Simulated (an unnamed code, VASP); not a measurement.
Two plane-wave programs on HgTe

File INCAR:

```
PREC = Accurate ; ENCUT = 520
EDIFF = 1E-7 ; ISMEAR = 0
SIGMA = 0.15 ; LREAL = False
LASPH = True ; NELM = 60
ALGO = Normal ; ISIF = 2
LWAVE = False ; LCHARG = True
GGA = PS ; LELF = True
LVHAR = True ; NBANDS = 16
```

KPOINTS

```
regular mesh
0
Gamma
  14 14 14
```

Contents of POSCAR:

```
HgTe
1.0
    0.1675657099      3.3094227696      3.3094227696
    3.3094227696      0.1675657099      3.3094227696
    3.3094227696      3.3094227696      0.1675657099
Hg Te
1 1
Direct
    0.0000000000      0.0000000000      0.0000000000
    0.7500000000      0.7500000000      0.7500000000
```

Input for the unnamed code:

```yaml
crystal:
  lattice:
    - [0.1675657099, 3.3094227696, 3.3094227696]
    - [3.3094227696, 0.1675657099, 3.3094227696]
    - [3.3094227696, 3.3094227696, 0.1675657099]
  atoms:
    - { symbol: Hg, position: [0.0, 0.0, 0.0] }
    - { symbol: Te, position: [0.75, 0.75, 0.75] }
basis:
  ecutwfc: 420
kpoints:
  mp_grid: { grid: [14, 14, 14] }
hamiltonian:
  xc: pbesol
scf:
  occupations: { method: gaussian, width: 0.15 }
output:
  forces: true
  stress: true
  eigenvalues: true
```

Alike in both runs: task single point; functional PBEsol; k mesh 14 × 14 × 14; occupations gaussian, width 0.15 eV; no spin polarisation.

|  | VASP | unnamed code |
| --- | --- | --- |
| version | VASP 6.6.1 | unnamed code |
| potentials or method | VASP PAW PBE potentials, release 64 (Hg, Te), cutoff 520 eV | scalar-relativistic, plane waves, PAW |
| valence electrons in the cell | 18 | 36 |

```csv
,VASP,unnamed code,unnamed code less VASP
gap on the k mesh at the Fermi level (eV),none,none,-
pressure (GPa),2.0,1.8,-0.13
"traceless stress, the component that is largest in VASP (GPa)",-1.95,-1.92,+0.027
rms of the force components (eV/Å),0.232,0.225,-0.0072
```

VASP's potentials were made for PBE, not for PBEsol. Atom by atom the forces differ by 0.007 eV/Å (rms over components). A gap of «none» marks a metal or a gap that the smearing closes. With one functional, cell and mesh, what is left measures potentials, basis and numerics. VASP's potentials hold 18 valence electrons a cell and the unnamed code's 36, so a difference there can come from the potentials and not from the codes.

Neither program's run includes spin-orbit coupling.

Time and hardware:

|  | unnamed code | VASP |
| --- | --- | --- |
| wall time | 28 s | not given |
| run on | 1 thread | 1 core |
| processor | Intel Xeon at 2.7 GHz | AMD EPYC 9R45 (Zen 5) |
| launch command | `dft run input.yaml --threads 1 --pin off --max-ram 2560MiB --backend cpu --events-out ev --progress --plain --runs-dir out` | `mpirun -np 1 vasp_std > vasp.out` |

Each time is that of a single run on a shared host, so it is rough. A run may also have computed things that aren't shown. The unnamed code was a development build.
